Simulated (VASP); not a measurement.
Crystal: Bi.

```
Bi
1.0
     2.27317    1.31241    3.95397
    -2.27317    1.31241    3.95397
     0.00000   -2.62483    3.95397
Bi
2
Cartesian
  0.0000 0.0000 2.8113
  0.0000 0.0000 9.0506
```

```yaml
Program: VASP 6.6.1
Task: relaxation of cell and atoms
Functional: PBE
Potentials_or_basis: VASP PAW PBE potentials, release 64 (Bi_d)
Cutoff: 600 eV
k_mesh: 9 × 9 × 9
Occupations: fermi-dirac, width 0.1 eV
Spin: no spin polarisation
```

At the start: pressure 1.1 GPa; volume 35.39 Å³/atom.

Question: How do energy, volume and symmetry change on relaxing?

Answer: Over 17 steps the energy falls by 5.8 meV/atom and the volume is 36.79 Å³/atom (+4.0 %); space group R-3m (No. 166, to 0.1 Å) before and after.

The path:
```csv
step,energy change (eV),largest force (eV/Å),pressure (GPa),volume (Å³)
1,0.0000,0.0952,1.05,70.78
2,-0.0058,0.1815,-0.42,73.18
3,-0.0063,0.1641,-0.07,72.62
4,-0.0063,0.1632,-0.13,72.68
5,-0.0086,0.1158,-0.10,72.84
6,-0.0103,0.0389,-0.03,73.08
7,-0.0105,0.0043,0.08,73.18
8,-0.0110,0.0064,-0.11,73.49
9,-0.0112,0.0084,-0.18,73.70
10,-0.0115,0.0032,-0.05,73.59
11,-0.0116,0.0117,0.01,73.53
12,-0.0116,0.0175,0.03,73.50
13,-0.0116,0.0193,0.06,73.48
14,-0.0116,0.0152,0.06,73.49
15,-0.0116,0.0144,0.06,73.49
16,-0.0117,0.0106,0.02,73.56
17,-0.0117,0.0080,0.03,73.58
```

Final structure:
```cif
data_structure
_symmetry_space_group_name_H-M 'P 1'
_symmetry_Int_Tables_number 1
_cell_length_a 4.8334
_cell_length_b 4.8334
_cell_length_c 4.8334
_cell_angle_alpha 56.605
_cell_angle_beta 56.605
_cell_angle_gamma 56.605
_cell_volume 73.58
loop_
_atom_site_label
_atom_site_type_symbol
_atom_site_fract_x
_atom_site_fract_y
_atom_site_fract_z
_atom_site_occupancy
Bi1 Bi 0.23377 0.23377 0.23377 1
Bi2 Bi 0.76623 0.76623 0.76623 1
```

Cost: the PBE cell relaxation behind this (2 atoms in its input) took 8.9 min of wall time on one MPI rank of Intel Xeon 6975P-C (Granite Rapids). Launch command: `mpirun -np 1 vasp_std > vasp.out`. The host was shared with other jobs.
